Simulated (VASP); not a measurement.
Set up this calculation in VASP 6.6.1, as the native input.

* Task: single point
* Functional: LDA
* Potentials or basis: VASP PAW LDA potentials, release 64 (Ga_d, O)
* Cutoff: 600 eV
* k mesh: 4 × 4 × 2
* Occupations: gaussian, width 0.01 eV
* Spin: no spin polarisation
* Dipole correction: no
* Further INCAR settings: ALGO = Normal; EDIFF = 1e-06; NBANDS = 55

The structure of Ga2O3 lies in POSCAR:

```
Ga2O3
1.0
    6.0567630153     -1.5090202998      0.0003450255
    6.0567630153      1.5090202998      0.0003450255
   -1.3742694920      0.0000000000      5.5917380907
Ga O
4 6
Direct
    0.0909243842      0.0909243842      0.7952773006
    0.9090756158      0.9090756158      0.2047226994
    0.6588411395      0.6588411395      0.3142848783
    0.3411588605      0.3411588605      0.6857151217
    0.1656413998      0.1656413998      0.1095319428
    0.8343586002      0.8343586002      0.8904680572
    0.1731193587      0.1731193587      0.5623187751
    0.8268806413      0.8268806413      0.4376812249
    0.4962223362      0.4962223362      0.2557064262
    0.5037776638      0.5037776638      0.7442935738
```

The input as run:

INCAR

```
PREC = Accurate
ENCUT = 600
EDIFF = 1E-6
ISMEAR = 0
SIGMA = 0.01
LREAL = F
LASPH = T
NELM = 120
ALGO = Normal
ISIF = 2
LWAVE = F
LCHARG = F
NBANDS = 55
GGA_COMPAT = F
```

KPOINTS

```
Automatic mesh
0
Gamma
  4 4 2
```

Potentials or basis: VASP PAW LDA potentials, release 64 (Ga_d, O).

Command:

```bash
$ cat potpaw_LDA.64/Ga_d/POTCAR potpaw_LDA.64/O/POTCAR > POTCAR
$ mpirun -np 1 vasp_std > vasp.out
```

Results of the run:

```yaml
Pressure: 1.5 GPa
Largest_force: 0.063 eV/Å
Band_gap_on_the_k_mesh: 2.52 eV (least direct gap 2.53 eV)
```

Caveat: the k points lie up to 0.56 Å⁻¹ apart.

Run time: 8.1 min on 1 thread of Intel Xeon 8259CL (shared host), peak memory 0.26 GiB.
